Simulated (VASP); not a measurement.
Be3Te2Se:

```
Be Te Se
1.0
     5.47989    0.00000    0.00000
    -2.73995    4.74572    0.00000
     0.00000    0.00000    4.99565
Be Te Se
3 2 1
Cartesian
  0.0000 3.1638 1.2207
  2.7399 1.5819 1.8162
  2.7399 1.5819 3.8810
  0.0000 0.0000 2.3285
  0.0000 3.1638 4.2477
  0.0000 0.0000 4.8668
```

The cell was generated, and may not be a known phase.

```yaml
Program: VASP 6.6.1
Task: relaxation of cell and atoms
Functional: PBE
Potentials_or_basis: VASP PAW PBE potentials, release 64 (Be, Te, Se)
Cutoff: 600 eV
k_mesh: 3 × 3 × 3
Occupations: gaussian, width 0.15 eV
Spin: no spin polarisation
```

At the start: pressure 5.0 GPa; volume 21.65 Å³/atom.

**Question.** Where does the relaxation end?

**Answer.** Over 16 steps the energy falls by 402.6 meV/atom and the volume is 19.07 Å³/atom (-11.9 %); space group P3m1 (No. 156, to 0.1 Å) before and after.

Step by step:
```csv
step,energy change (eV),largest force (eV/Å),pressure (GPa),volume (Å³)
1,0.0000,5.9732,4.98,129.92
2,-0.6055,1.2065,-7.39,141.49
3,-1.1647,0.9151,-4.60,135.47
4,-1.1693,0.8888,-4.37,135.21
5,-1.1708,0.8557,-4.07,134.90
6,-1.4691,0.8943,-2.27,125.96
7,-1.6714,1.0564,1.77,114.17
8,-1.8847,0.8955,1.20,113.54
9,-2.0981,0.6852,0.97,112.30
10,-2.1163,0.5546,1.09,111.81
11,-2.3225,0.3304,0.36,113.66
12,-2.3877,0.3341,-0.12,115.26
13,-2.4048,0.2282,-0.16,115.22
14,-2.4055,0.2052,-0.15,115.21
15,-2.4138,0.1030,-0.08,114.77
16,-2.4156,0.0629,0.02,114.43
```

Final structure:
```
Be Te Se
1.0
     5.05850    0.00000    0.00000
    -2.52925    4.38079    0.00000
     0.00000    0.00000    5.16380
Be Te Se
3 2 1
Direct
  0.33333 0.66667 0.35808
  0.66667 0.33333 0.37440
  0.66667 0.33333 0.85419
  0.00000 0.00000 0.36405
  0.33333 0.66667 0.86257
  0.00000 0.00000 0.86210
```

Caveat: the k points lie up to 0.48 Å⁻¹ apart in the final cell, too coarse for converged energies and pressures of a metal; the relaxation stopped at a loose force limit of 0.08 eV/Å, so its end isn't a converged minimum.

The PBE cell relaxation behind this (6 atoms in its input) took 6.5 min on one MPI rank of Intel Xeon (Emerald Rapids). Launch command: `mpirun -np 1 vasp_std > vasp.out`. The host was shared, so the time is rough.
